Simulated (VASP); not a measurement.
# PtSe2 in VASP: notebook

PtSe2 is run at these levels: PBE+D3(BJ); tasks: single point.

All numbers are computed with VASP 6.6.1; they aren't measurements. Logs are shortened: lines on timing, memory, paths and dates and some standing lists are left out, and cuts for length are marked.

### 1 The cell of the first run

The cell holds a slab with vacuum, 3 atoms: a = 3.608 Å, b = 3.608 Å, c = 31.121 Å, α = 90.00°, β = 90.00°, γ = 120.00°.

### 2 Single point, PBE+D3(BJ)

INCAR reads:

```
PREC = Accurate ; ENCUT = 400
EDIFF = 1E-6 ; ISMEAR = 0
SIGMA = 0.02 ; LREAL = F
LASPH = T ; NELM = 120
ALGO = Normal ; ISIF = 2
LWAVE = F ; LCHARG = F
LDIPOL = T ; IDIPOL = 3
DIPOL = 0.5 0.5 0.500 ; GGA = PE
IVDW = 12 ; NBANDS = 18
GGA_COMPAT = F ; NELMDL = -8
```

KPOINTS reads:

```
regular mesh
0
Gamma
  9 9 1
```

POSCAR reads:

```
PtSe2
1.0
    3.6080000000      0.0000000000      0.0000000000
   -1.8040000000      3.1246196569      0.0000000000
    0.0000000000      0.0000000000     31.1212903780
Se Pt
2 1
Direct
    0.6666666667      0.3333333333      0.4581797546
    0.3333333333      0.6666666667      0.5418202454
    0.0000000000      0.0000000000      0.5000000000
```

Potentials or basis: VASP PAW PBE potentials, release 64 (Se, Pt).

Launch:

```sh
$ cat potpaw_PBE.64/Se/POTCAR potpaw_PBE.64/Pt/POTCAR > POTCAR
$ mpirun -np 1 vasp_std > vasp.out
```

OUTCAR:

```text
PREC = Accurate
   ENCUT = 400
   EDIFF = 1E-6
   ISMEAR = 0
   LREAL = F
   LASPH = T
   NELM = 120
   ISIF = 2
   GGA = PE
   IVDW = 12
   NELMDL = -8
 IVDW          = 12

 ion  position               nearest neighbor table
   1  0.667  0.333  0.458-   3 2.46   3 2.46   3 2.46
   2  0.333  0.667  0.542-   3 2.46   3 2.46   3 2.46
   3  0.000  0.000  0.500-   1 2.46   2 2.46   1 2.46   2 2.46   1 2.46   2 2.46

  LATTYP: Found a hexagonal cell.
 ALAT       =     3.6080000000
 C/A-ratio  =     8.6256348054

  Lattice vectors:

 A1 = (   3.6080000000,   0.0000000000,   0.0000000000)
 A2 = (  -1.8040000000,   3.1246196569,   0.0000000000)
 A3 = (   0.0000000000,   0.0000000000,  31.1212903780)

Analysis of symmetry for initial positions (statically):
=====================================================================
 Subroutine PRICEL returns:
 Original cell was already a primitive cell.

 Routine SETGRP: Setting up the symmetry group for a
 hexagonal supercell.

 Subroutine GETGRP returns: Found 12 space group operations
 (whereof 12 operations were pure point group operations)
 out of a pool of 24 trial point group operations.

The static configuration has the point symmetry D_3d.

Analysis of symmetry for dynamics (positions and initial velocities):
=====================================================================
 Subroutine PRICEL returns:
 Original cell was already a primitive cell.

 Routine SETGRP: Setting up the symmetry group for a
 hexagonal supercell.

 Subroutine GETGRP returns: Found 12 space group operations
 (whereof 12 operations were pure point group operations)
 out of a pool of 24 trial point group operations.

The dynamic configuration has the point symmetry D_3d.

 Subroutine INISYM returns: Found 12 space group operations
 (whereof 12 operations are pure point group operations),
 and found     1 'primitive' translations

----------------------------------------------------------------------------------------

                                     Primitive cell

  volume of cell :     350.8498

  direct lattice vectors                    reciprocal lattice vectors
     3.608000000  0.000000000  0.000000000     0.277161863  0.160019476  0.000000000
    -1.804000000  3.124619657  0.000000000     0.000000000  0.320038952  0.000000000
     0.000000000  0.000000000 31.121290378     0.000000000  0.000000000  0.032132344

  length of vectors
     3.608000000  3.608000000 31.121290378     0.320038952  0.320038952  0.032132344

  position of ions in fractional coordinates (direct lattice)
     0.666666667  0.333333333  0.458179755
     0.333333333  0.666666667  0.541820245
     0.000000000  0.000000000  0.500000000

  ion indices of the primitive-cell ions
   primitive index   ion index
                 1           1
                 2           2
                 3           3

----------------------------------------------------------------------------------------

 KPOINTS: regular mesh

Automatic generation of k-mesh.
 Grid dimensions read from file:
 generate k-points for:    9    9    1

 Generating k-lattice:

  Cartesian coordinates                     Fractional coordinates (reciprocal lattice)
     0.030795763  0.017779942  0.000000000     0.111111111  0.000000000  0.000000000
     0.000000000  0.035559884  0.000000000     0.000000000  0.111111111  0.000000000
     0.000000000  0.000000000  0.032132344     0.000000000  0.000000000  1.000000000

  Length of vectors
     0.035559884  0.035559884  0.032132344

  Shift w.r.t. Gamma in fractional coordinates (k-lattice)
     0.000000000  0.000000000  0.000000000

 Subroutine IBZKPT returns following result:
 ===========================================

 Found     12 irreducible k-points:

 Following reciprocal coordinates:
            Coordinates               Weight
  0.000000  0.000000  0.000000      1.000000
  0.111111  0.000000  0.000000      6.000000
  0.222222  0.000000  0.000000      6.000000
  0.333333  0.000000  0.000000      6.000000
  0.444444  0.000000  0.000000      6.000000
  0.111111  0.111111  0.000000      6.000000
  0.222222  0.111111  0.000000     12.000000
  0.333333  0.111111  0.000000     12.000000
  0.444444  0.111111  0.000000      6.000000
  0.222222  0.222222  0.000000      6.000000
  0.333333  0.222222  0.000000     12.000000
  0.333333  0.333333  0.000000      2.000000
   k-points           NKPTS =     12   k-points in BZ     NKDIM =     12   number of bands    NBANDS=     18
   number of dos      NEDOS =    301   number of ions     NIONS =      3
   total plane-waves  NPLWV = 120960
   dimension x,y,z NGX =    24 NGY =   24 NGZ =  210
   dimension x,y,z NGXF=    48 NGYF=   48 NGZF=  420
   ions per type =               2   1
   NGX,Y,Z   is equivalent  to a cutoff of  11.06, 11.06, 11.22 a.u.
   NGXF,Y,Z  is equivalent  to a cutoff of  22.12, 22.12, 22.44 a.u.
 SYSTEM =  unknown system
   PREC   = accura    normal or accurate (medium, high low for compatibility)
   ISTART =      0    job   : 0-new  1-cont  2-samecut
   ICHARG =      2    charge: 1-file 2-atom 10-const
   ISPIN  =      1    spin polarized calculation?
   LNONCOLLINEAR =      F non collinear calculations
   LSORBIT =      F    spin-orbit coupling
   LASPH  =      T    aspherical Exc in radial PAW
   ENCUT  =  400.0 eV  29.40 Ry    5.42 a.u.   5.88  5.88 50.75*2*pi/ulx,y,z
   NELM   =    120;   NELMIN=  2; NELMDL= -8     # of ELM steps
   EDIFF  = 0.1E-05   stopping-criterion for ELM
   LREAL  =      F    real-space projection
   EDIFFG = 0.1E-04   stopping-criterion for IOM
   NSW    =      0    number of steps for IOM
   IBRION =     -1    ionic relax: 0-MD 1-quasi-New 2-CG
   NFREE  =      0    steps in history (QN), initial steepest desc. (CG)
   ISIF   =      2    stress and relaxation
   ISYM   =      2    0-nonsym 1-usesym 2-fastsym
   POTIM  = 0.5000    time-step for ionic-motion
   TEBEG  =    0.0;   TEEND  =   0.0 temperature during run
   PSTRESS=    0.0 pullay stress
   NELECT =      22.0000    total number of electrons
   NUPDOWN=      -1.0000    fix difference up-down
   EMIN   =  10.00;   EMAX   =-10.00  energy-range for DOS
   EFERMI =   0.00;   METHOD = LEGACY
   ISMEAR =     0;   SIGMA  =   0.02  broadening in eV -4-tet -1-fermi 0-gaus
   EFERMI_NEDOS =   21; number of points for ismear=-14 and -15
   IALGO  =     38    algorithm
   IMIX   =      4    mixing-type and parameters
     AMIX     =   0.40;   BMIX     =  1.00
     AMIX_MAG =   1.60;   BMIX_MAG =  1.00
  volume/ion in A,a.u.               =     116.95       789.22
  Fermi-wavevector in a.u.,A,eV,Ry     =   0.650392  1.229063  5.755400  0.423010
  Thomas-Fermi vector in A             =   1.719656
   LORBIT       =      0    0 simple, 1 ext, 2 COOP (PROOUT), +10 PAW based schemes
   GGA     = PE    functional components
   LHFCALC =     F    Hartree Fock is set to
   AEXX    =    0.0000 exact exchange contribution
   IVDW    =    12    specifies the selected vdW correction
   LEPSILON=     F    determine dielectric tensor
   LRPA    =     F    only Hartree local field effects (RPA)
 non-spin polarized calculation
 Gauss-broadening in eV      SIGMA  =   0.02
  energy-cutoff  :      400.00
  volume of cell :      350.85
 maximum number of plane-waves:      6402
 NGX is ok and might be reduce to    24

 dipolmoment           0.000000      0.000000      0.000000 electrons x Angstroem

 number of electron      22.0000004 magnetization

 dipolmoment           0.000000      0.000000     -0.000000 electrons x Angstroem

 Free energy of the ion-electron system (eV)
  ---------------------------------------------------
  ext. energy  EPLUGINS =         0.00000000
  ---------------------------------------------------
  free energy    TOTEN  =       -14.09778314 eV

  energy without entropy =      -14.09778314  energy(sigma->0) =      -14.09778314

 E-fermi :  -3.4950     XC(G=0):  -2.2354

 val. band max:       -3.6292389919   @ k =   0.0000   0.0000   0.0000
 cond. band min:      -2.2125769092   @ k =   0.2222   0.0000   0.0000
 fundamental gap:      1.4166620827
 Fermi energy:        -3.4950240379

 k-point     1 :       0.0000    0.0000    0.0000
  band No.  band energies     occupation
      1     -18.2656      2.00000
      2     -16.2073      2.00000
      3      -9.3086      2.00000
      4      -9.2596      2.00000
      5      -9.2596      2.00000
      6      -6.8956      2.00000
[... 10 lines left out ...]
     17       1.9532      0.00000
     18       2.3135      0.00000

 k-point     2 :       0.1111    0.0000    0.0000
  band No.  band energies     occupation
      1     -18.1132      2.00000
      2     -16.2176      2.00000
      3      -9.2954      2.00000
      4      -9.1716      2.00000
      5      -9.1574      2.00000
      6      -7.1029      2.00000
[... 10 lines left out ...]
     17       2.4033      0.00000
     18       2.6810      0.00000

 k-point     3 :       0.2222    0.0000    0.0000
  band No.  band energies     occupation
      1     -17.6895      2.00000
      2     -16.2473      2.00000
      3      -9.3188      2.00000
      4      -8.9686      2.00000
      5      -8.7606      2.00000
      6      -7.8361      2.00000
[... 10 lines left out ...]
     17       2.7483      0.00000
     18       2.9941      0.00000

 k-point     4 :       0.3333    0.0000    0.0000
  band No.  band energies     occupation
      1     -17.1169      2.00000
      2     -16.2848      2.00000
      3      -9.5710      2.00000
      4      -8.8212      2.00000
      5      -8.6794      2.00000
      6      -8.0020      2.00000
[... 123 lines left out ...]
      4      -9.0867      2.00000
      5      -8.3932      2.00000
      6      -7.7819      2.00000
[... 10 lines left out ...]
     17       4.2697      0.00000
     18       4.3354      0.00000

 k-point    11 :       0.3333    0.2222    0.0000
  band No.  band energies     occupation
      1     -16.4609      2.00000
      2     -16.3180      2.00000
      3      -9.7802      2.00000
      4      -9.0552      2.00000
      5      -8.4469      2.00000
      6      -7.5641      2.00000
[... 10 lines left out ...]
     17       4.9913      0.00000
     18       5.4294      0.00000

 k-point    12 :       0.3333    0.3333    0.0000
  band No.  band energies     occupation
      1     -16.3245      2.00000
      2     -16.3245      2.00000
      3      -9.3888      2.00000
      4      -9.1045      2.00000
      5      -9.1045      2.00000
      6      -7.4312      2.00000
[... 10 lines left out ...]
     17       5.2004      0.00000
     18       5.6431      0.00000

------------------------ aborting loop because EDIFF is reached ----------------------------------------

 vacuum level on the upper side and lower side of the slab       (xc-potential included)        -0.006        -0.006

 Edisp (eV)   -0.95081

 E8    (eV) :    -0.4364

  FORCE on cell =-STRESS in cart. coord.  units (eV):
  Direction    XX          YY          ZZ          XY          YZ          ZX
  --------------------------------------------------------------------------------------
  -------------------------------------------------------------------------------------
  Total       4.21045     4.21045     2.76382     0.00000     0.00000     0.00000
  in kB      19.22729    19.22729    12.62116     0.00000     0.00000     0.00000
  external pressure =       17.03 kB  Pullay stress =        0.00 kB

 VOLUME and BASIS-vectors are now :
 -----------------------------------------------------------------------------
  energy-cutoff  :      400.00
  volume of cell :      350.85
      direct lattice vectors                 reciprocal lattice vectors
     3.608000000  0.000000000  0.000000000     0.277161863  0.160019476  0.000000000
    -1.804000000  3.124619657  0.000000000     0.000000000  0.320038952  0.000000000
     0.000000000  0.000000000 31.121290378     0.000000000  0.000000000  0.032132344

 POSITION                                       TOTAL-FORCE (eV/Angst)
 -----------------------------------------------------------------------------------
      1.80400      1.04154     14.25915         0.000000      0.000000     -1.072072
     -0.00000      2.08308     16.86215        -0.000000      0.000000      1.072072
      0.00000      0.00000     15.56065        -0.000000      0.000000      0.000000
 -----------------------------------------------------------------------------------
    total drift:                                0.000000     -0.000000     -0.000000

  FREE ENERGIE OF THE ION-ELECTRON SYSTEM (eV)
  ---------------------------------------------------
  free  energy   TOTEN  =       -15.0485975072 eV

  energy  without entropy=      -15.0485975072  energy(sigma->0) =      -15.04859751

 vacuum level on the upper side and lower side of the slab         1.928         1.928
```

It used 90 s of CPU time on 1 thread of Intel Xeon 8481C (shared host).

Results:

```
Free energy                : -15.0486 eV
Largest force              : 1.072 eV/Å
Band gap on the k mesh     : 1.42 eV (least direct gap 1.66 eV)
Dispersion energy per atom : -0.317 eV
```

Forces on the atoms (eV/Å):
```
Se   0.000  0.000 -1.072
Se   0.000  0.000  1.072
Pt   0.000  0.000  0.000
```

Caveat: spin-orbit coupling is left out, which moves the levels of the heavy elements.

### 3 Single point, PBE+D3(BJ)

This run uses another cell than the first one.

INCAR reads:

```
PREC = Accurate
ENCUT = 400
EDIFF = 1E-6
ISMEAR = 0
SIGMA = 0.02
LREAL = False
LASPH = True
NELM = 120
ALGO = Normal
ISIF = 2
LWAVE = False
LCHARG = True
LDIPOL = True
IDIPOL = 3
DIPOL = 0.5 0.5 0.500
GGA = PE
IVDW = 12
LELF = True
LVHAR = True
LVACPOTAV = True
NBANDS = 18
GGA_COMPAT = False
NELMDL = -8
```

KPOINTS is that of step 2.

POSCAR reads:

```
PtSe2
1.0
    3.7070000000      0.0000000000      0.0000000000
   -1.8535000000      3.2103561718      0.0000000000
    0.0000000000      0.0000000000     31.1212903780
Se Pt
2 1
Direct
    0.6666666667      0.3333333333      0.4567016668
    0.3333333333      0.6666666667      0.5432983332
    0.0000000000      0.0000000000      0.5000000000
```

Potentials or basis: VASP PAW PBE potentials, release 64 (Se, Pt).

Launch:

```sh
$ cat potpaw_PBE.64/Se/POTCAR potpaw_PBE.64/Pt/POTCAR > POTCAR
$ mpirun -np 1 vasp_std > vasp.out
```

OUTCAR:

```text
PREC = Accurate
   ENCUT = 400
   EDIFF = 1E-6
   ISMEAR = 0
   LREAL = False
   LASPH = True
   NELM = 120
   ISIF = 2
   GGA = PE
   IVDW = 12
   NELMDL = -8
 IVDW          = 12

 ion  position               nearest neighbor table
   1  0.667  0.333  0.457-   3 2.53   3 2.53   3 2.53
   2  0.333  0.667  0.543-   3 2.53   3 2.53   3 2.53
   3  0.000  0.000  0.500-   1 2.53   2 2.53   2 2.53   1 2.53   1 2.53   2 2.53

  LATTYP: Found a hexagonal cell.
 ALAT       =     3.7070000000
 C/A-ratio  =     8.3952766059

  Lattice vectors:

 A1 = (   3.7070000000,   0.0000000000,   0.0000000000)
[... 437 lines left out ...]
  --------------------------------------------------------------------------------------
  -------------------------------------------------------------------------------------
  Total      -0.57863    -0.57863    -0.74069     0.00000     0.00000     0.00000
  in kB      -2.50310    -2.50310    -3.20417     0.00000     0.00000     0.00000
  external pressure =       -2.74 kB  Pullay stress =        0.00 kB

 VOLUME and BASIS-vectors are now :
 -----------------------------------------------------------------------------
  energy-cutoff  :      400.00
  volume of cell :      370.37
      direct lattice vectors                 reciprocal lattice vectors
     3.707000000  0.000000000  0.000000000     0.269759914  0.155745959  0.000000000
    -1.853500000  3.210356172  0.000000000     0.000000000  0.311491918  0.000000000
     0.000000000  0.000000000 31.121290378     0.000000000  0.000000000  0.032132344

 POSITION                                       TOTAL-FORCE (eV/Angst)
 -----------------------------------------------------------------------------------
      1.85350      1.07012     14.21315        -0.000000      0.000000      0.264061
     -0.00000      2.14024     16.90815         0.000000     -0.000000     -0.264061
      0.00000      0.00000     15.56065         0.000000      0.000000      0.000000
 -----------------------------------------------------------------------------------
    total drift:                                0.000000     -0.000000      0.000000

  FREE ENERGIE OF THE ION-ELECTRON SYSTEM (eV)
  ---------------------------------------------------
  free  energy   TOTEN  =       -15.1765932377 eV

  energy  without entropy=      -15.1765932377  energy(sigma->0) =      -15.17659324

 vacuum level on the upper side and lower side of the slab         1.819         1.819
```

Run time: 3.8 min. Hardware: 1 thread of Intel Xeon 8481C, shared host; peak memory 0.34 GiB.

Results:

```
Free energy                            : -15.1766 eV
Largest force                          : 0.264 eV/Å
Band gap on the k mesh                 : 1.30 eV (least direct gap 1.52 eV)
Dispersion energy per atom             : -0.297 eV
Ionisation potential of the upper face : 5.61 eV
```

Forces in eV/Å, atoms in the order of the input:
```
Se   0.000  0.000  0.264
Se   0.000  0.000 -0.264
Pt   0.000  0.000  0.000
```

Caveat: spin-orbit coupling is left out, which moves the levels of the heavy elements.

### 4 Single point, PBE+D3(BJ)

This run uses another cell than the first one.

INCAR reads:

```
PREC = Accurate ; ENCUT = 400
EDIFF = 1E-6 ; ISMEAR = 0
SIGMA = 0.02 ; LREAL = False
LASPH = True ; NELM = 120
ALGO = Normal ; ISIF = 2
LWAVE = False ; LCHARG = False
LDIPOL = True ; IDIPOL = 3
DIPOL = 0.5 0.5 0.500 ; GGA = PE
IVDW = 12 ; NBANDS = 18
GGA_COMPAT = False ; NELMDL = -8
```

KPOINTS is that of step 3.

POSCAR reads:

```
PtSe2
1.0
    3.6580000000      0.0000000000      0.0000000000
   -1.8290000000      3.1679209270      0.0000000000
    0.0000000000      0.0000000000     31.1212903780
Se Pt
2 1
Direct
    0.6666666667      0.3333333333      0.4559626229
    0.3333333333      0.6666666667      0.5440373771
    0.0000000000      0.0000000000      0.5000000000
```

Launch:

```sh
$ cat potpaw_PBE.64/Se/POTCAR potpaw_PBE.64/Pt/POTCAR > POTCAR
$ mpirun -np 1 vasp_std > vasp.out
```

Wall time 99 s (1 thread of Intel Xeon 8481C, shared host); peak memory 0.35 GiB.

Results (log left out):

```
Free energy                : -15.1668 eV
Largest force              : 0.213 eV/Å
Band gap on the k mesh     : 1.24 eV (least direct gap 1.46 eV)
Dispersion energy per atom : -0.305 eV
```

Forces on the atoms (eV/Å):
```
Se   0.000  0.000  0.213
Se   0.000  0.000 -0.213
Pt   0.000  0.000  0.000
```

Levels at points of the mesh, in eV from the valence-band top:
```csv
k point,band 8,band 9,band 10,band 11,band 12,band 13,band 14,band 15
"(0.00, 0.00, 0.00)",-1.54,-0.92,0.00,0.00,2.85,2.85,4.39,5.09
```

Caveat: spin-orbit coupling is left out, which moves the levels of the heavy elements.

### 5 Summary

| cell | gap on the mesh (eV) | largest force (eV/Å) |
| --- | --- | --- |
| a = 3.608, b = 3.608, c = 31.121 Å, angles 90.0, 90.0, 120.0°, 3 atoms, atomic positions A | 1.42 | 1.07 |
| a = 3.707, b = 3.707, c = 31.121 Å, angles 90.0, 90.0, 120.0°, 3 atoms, atomic positions B | 1.30 | 0.26 |
| a = 3.658, b = 3.658, c = 31.121 Å, angles 90.0, 90.0, 120.0°, 3 atoms, atomic positions C | 1.24 | 0.21 |

Alike in all rows: task single point; level PBE+D3(BJ); potentials or basis VASP PAW PBE potentials, release 64 (Se, Pt); no spin polarisation; k mesh 9 × 9 × 1; cutoff (eV) 400; smearing gaussian 0.02 eV.

Caveats: spin-orbit coupling is left out, which moves the levels of the heavy elements.

Absolute energies hang on the potentials; compare differences alone.
